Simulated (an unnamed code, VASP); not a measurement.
## Two plane-wave programs on SiC8

```
C Si
1.0
     4.93134    0.00000    0.00000
    -2.46567    4.27066    0.00000
     0.00000    0.00000   17.30003
C Si
8 1
Direct
  0.33333 0.16667 0.23122
  0.33333 0.66667 0.23122
  0.83333 0.16667 0.23122
  0.83333 0.66667 0.23122
  0.16667 0.33333 0.23121
  0.16667 0.83333 0.23121
  0.66667 0.33333 0.23121
  0.66667 0.83333 0.23121
  0.50000 0.50000 0.37572
```

Alike in both runs: task single point; functional PBE; dispersion D3(BJ); k mesh 6 × 6 × 1; occupations gaussian, width 0.1 eV; collinear spin.

|  | VASP | unnamed code |
| --- | --- | --- |
| version | VASP 6.6.1 | unnamed code |
| potentials or method | VASP PAW PBE potentials, release 64 (C, Si) | scalar-relativistic, plane waves, PAW |
| plane-wave cutoff (eV) | 520 | 420 |
| valence electrons in the cell | 36 | 36 |

```csv
,VASP,unnamed code,unnamed code less VASP
rms of the force components (eV/Å),0.157,0.279,+0.1217
net moment per atom (μB),0.18,0.00,-0.178
size of the moment on the site where the two differ most (μB),0.43,0.00,-0.431
"work function, face that differs most (eV)",3.53,3.66,+0.124
```

The net moments are unlike, so the other rows may belong to different states. Site moments also hang on the region over which each program counts them. Atom by atom the forces differ by 0.182 eV/Å (rms over components). The unnamed code's warnings: seeded moment not kept, structure snapped to symmetry.

Run times:

- unnamed code: 34 s of wall time on 1 thread of an Arm Neoverse V1, started by `dft run input.yaml --threads 1 --pin off --max-ram 3072MiB --backend cpu --events-out ev --progress --plain --runs-dir out`.

Each run was timed once on a host shared with other jobs, which can slow it. A run may also have computed things that aren't shown. The unnamed code was a development build.
